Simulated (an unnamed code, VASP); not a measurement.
**C: VASP beside the unnamed code**

File INCAR:

```
  PREC = Accurate
  ENCUT = 520
  EDIFF = 1E-6
  ISMEAR = 0
  SIGMA = 0.05
  LREAL = False
  LASPH = True
  NELM = 60
  ALGO = Normal
  ISIF = 2
  LWAVE = False
  LCHARG = False
  NBANDS = 11
```

KPOINTS

```
Automatic mesh
0
Gamma
  12 12 12
```

The input POSCAR:

```
C
1.0
    0.0000000000      1.7631689564      1.6009574124
    1.7631689564      0.0000000000      1.6009574124
    1.7631689564      1.7631689564      0.0000000000
C
2
Direct
    0.5000000000      0.5000000000      0.5000000000
    0.7500000000      0.7500000000      0.7500000000
```

Input for the unnamed code:

```yaml
crystal:
  lattice:
    - [0.0, 1.7631689564, 1.6009574124]
    - [1.7631689564, 0.0, 1.6009574124]
    - [1.7631689564, 1.7631689564, 0.0]
  atoms:
    - { symbol: C, position: [0.5, 0.5, 0.5] }
    - { symbol: C, position: [0.75, 0.75, 0.75] }
basis:
  ecutwfc: 520.0
kpoints:
  mp_grid: { grid: [12, 12, 12] }
hamiltonian:
  xc: lda
  pseudopotentials: { kind: paw, paw: { folder: soft_1 } }
scf:
  occupations: { method: gaussian, width: 0.05 }
output:
  forces: true
  stress: true
  eigenvalues: true
```

Alike in both runs: task single point; functional LDA; k mesh 12 × 12 × 12; occupations gaussian, width 0.05 eV; no spin polarisation.

|  | VASP | unnamed code |
| --- | --- | --- |
| version | VASP 6.6.1 | unnamed code |
| potentials or method | VASP PAW LDA potentials, release 64 (C), cutoff 520 eV | scalar-relativistic, plane waves, PAW |
| valence electrons in the cell | 8 | 8 |

```csv
,VASP,unnamed code,unnamed code less VASP
gap on the k mesh at the Fermi level (eV),1.87,1.88,+0.014
least direct gap on the mesh (eV),4.23,4.23,-0.003
```

LDA's correlation is that of Perdew and Zunger in VASP and of Perdew and Wang (1992) in the unnamed code.

Cost of the runs:

- unnamed code: 1.2 s of wall time on 1 thread of an Arm Neoverse V2, started by `dft run input.yaml --threads 1 --pin off --max-ram 2048MiB --backend cpu --events-out ev --progress --plain --runs-dir out`.

Each time is that of a single run on a shared host, so it is rough. A time includes anything else that the run computed. The unnamed code was a development build. These times show the scale of the cost.
